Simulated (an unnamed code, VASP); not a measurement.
# One calculation of Pd3PtS8, two programs

```
Pd Pt S
1.0
     3.56197    0.00000    0.00000
    -1.78099    3.08476    0.00000
     0.00000    0.00000   25.01863
Pd Pt S
3 1 8
Direct
  0.00000 0.00000 0.25174
  0.00000 0.00000 0.50000
  0.00000 0.00000 0.74826
  0.00000 0.00000 0.00000
  0.33333 0.66667 0.04939
  0.33333 0.66667 0.30111
  0.33333 0.66667 0.54938
  0.33333 0.66667 0.79764
  0.66667 0.33333 0.20236
  0.66667 0.33333 0.45062
  0.66667 0.33333 0.69889
  0.66667 0.33333 0.95061
```

Alike in both runs: functional PBE; k mesh 12 × 12 × 2; occupations gaussian, width 0.02 eV; no spin polarisation.

The unnamed code relaxed the structure, and its values are those at the end. VASP's run is a single point on that final structure, the one shown.

```csv
,VASP,unnamed code
version,VASP 6.6.1,unnamed code
potentials or method,"VASP PAW PBE potentials, release 64 (Pd, Pt, S), cutoff 520 eV","scalar-relativistic, plane waves, PAW"
valence electrons in the cell,88,120
```

|  | VASP | unnamed code | unnamed code less VASP |
| --- | --- | --- | --- |
| gap on the k mesh at the Fermi level (eV) | 0.87 | 0.88 | +0.003 |
| least direct gap on the mesh (eV) | 1.02 | 1.02 | -0.001 |
| pressure (GPa) | -0.3 | 0.0 | +0.29 |
| rms of the force components (eV/Å) | 0.014 | 0.000 | -0.0137 |

VASP's potentials hold 88 valence electrons a cell and the unnamed code's 120, so a difference there can come from the potentials and not from the codes.

Neither program's run includes spin-orbit coupling.

Cost of the runs:

|  | unnamed code | VASP |
| --- | --- | --- |
| wall time | 84 s | not given |
| run on | 1 thread | 1 core |
| processor | Intel Xeon Platinum 8488C (Sapphire Rapids) | Intel Xeon Platinum 8175M (Skylake/Cascade Lake) |
| launch command | `dft run input.yaml --threads 1 --pin off --max-ram 2560MiB --backend cpu --events-out ev --progress --plain --runs-dir out` | `mpirun -np 1 vasp_std > vasp.out` |

Each time is that of a single run on a host shared with other jobs, which can slow it. The unnamed code's time covers its whole relaxation, of 2 steps. The unnamed code was a development build. These times show the scale of the cost.
